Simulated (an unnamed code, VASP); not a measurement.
## Two plane-wave programs on TiAl3

File INCAR:

```
SYSTEM = TiAl3
  ALGO = Normal
  EDIFF = 1E-6
  ENCUT = 500
  GGA = PS
  GGA_COMPAT = .FALSE.
  ISIF = 2
  ISMEAR = 0
  LASPH = .TRUE.
  LCHARG = .FALSE.
  LREAL = .FALSE.
  LWAVE = .FALSE.
  NBANDS = 44
  NELM = 120
  PREC = Accurate
  SIGMA = 0.15
```

The input KPOINTS:

```
k-points
0
G
  12 12 4
  0 0 0
```

POSCAR

```
TiAl3
1.0
    0.0000000000     -3.9483448101      0.0000000000
    0.0000000000      0.0000000000     -3.9483448101
   11.8450344303     -0.3288971227      0.3288971227
Ti Al
3 9
Direct
   -0.0069416667      1.0069416667      0.0833333333
   -0.0347083333      1.0347083333      0.4166666667
   -0.0624750000      1.0624750000      0.7500000000
    0.4236416667      0.0763583333      0.9166666667
    0.4791750000      0.0208250000      0.2500000000
    0.4514083333      0.0485916667      0.5833333333
   -0.0763583333      0.5763583333      0.9166666667
   -0.0208250000      0.5208250000      0.2500000000
   -0.0485916667      0.5485916667      0.5833333333
    0.4375250000      0.5624750000      0.7500000000
    0.4930583333      0.5069416667      0.0833333333
    0.4652916667      0.5347083333      0.4166666667
```

Input for the unnamed code:

```yaml
crystal:
  lattice:
    - [0.0, -3.9483448101, 0.0]
    - [0.0, 0.0, -3.9483448101]
    - [11.8450344302, -0.3288971227, 0.3288971227]
  atoms:
    - { symbol: Ti, position: [-0.0069416667, 1.0069416667, 0.0833333333] }
    - { symbol: Ti, position: [-0.0347083333, 1.0347083333, 0.4166666667] }
    - { symbol: Ti, position: [-0.062475, 1.062475, 0.75] }
    - { symbol: Al, position: [0.4236416667, 0.0763583333, 0.9166666667] }
    - { symbol: Al, position: [0.479175, 0.020825, 0.25] }
    - { symbol: Al, position: [0.4514083333, 0.0485916667, 0.5833333333] }
    - { symbol: Al, position: [-0.0763583333, 0.5763583333, 0.9166666667] }
    - { symbol: Al, position: [-0.020825, 0.520825, 0.25] }
    - { symbol: Al, position: [-0.0485916667, 0.5485916667, 0.5833333333] }
    - { symbol: Al, position: [0.437525, 0.562475, 0.75] }
    - { symbol: Al, position: [0.4930583333, 0.5069416667, 0.0833333333] }
    - { symbol: Al, position: [0.4652916667, 0.5347083333, 0.4166666667] }
basis:
  ecutwfc: 420
kpoints:
  mp_grid: { grid: [12, 12, 4] }
hamiltonian:
  xc: pbesol
scf:
  occupations: { method: gaussian, width: 0.15 }
output:
  forces: true
  stress: true
  eigenvalues: true
```

Alike in both runs: task single point; functional PBEsol; k mesh 12 × 12 × 4; occupations gaussian, width 0.15 eV; no spin polarisation.

|  | VASP | unnamed code |
| --- | --- | --- |
| version | VASP 6.6.1 | unnamed code |
| potentials or method | VASP PAW PBE potentials, release 64 (Ti_sv, Al) | scalar-relativistic, plane waves, PAW |
| plane-wave cutoff (eV) | 500 | 420 |
| valence electrons in the cell | 63 | 63 |

The unnamed code gave:

| Item | Value |
| --- | --- |
| gap on the k mesh at the Fermi level (eV) | none |
| pressure (GPa) | 1.0 |
| traceless stress, the component that is largest in VASP (GPa) | 1.95 |
| rms of the force components (eV/Å) | 0.340 |

**Question.** Estimate VASP's values.

**Answer.** gap on the k mesh at the Fermi level (eV): none; pressure (GPa): 1.1; traceless stress, the component that is largest in VASP (GPa): 1.96; rms of the force components (eV/Å): 0.341.

VASP's potentials were made for PBE, not for PBEsol. Atom by atom the forces differ by 0.001 eV/Å (rms over components). A gap of «none» marks a metal or a gap that the smearing closes.

Time and hardware:

|  | unnamed code | VASP |
| --- | --- | --- |
| wall time | 63 s | not given |
| run on | 2 threads | 1 core |
| processor | Arm Neoverse V1 | virtual AMD Turin |
| launch command | `dft run input.yaml --threads 2 --pin off --max-ram 5120MiB --backend cpu --events-out ev --progress --plain --runs-dir out` | `mpirun -np 1 vasp_std > vasp.out` |

Each time is that of a single run on a shared host, so it is rough. A time includes anything else that the run computed. The unnamed code was a development build. These times show the scale of the cost.
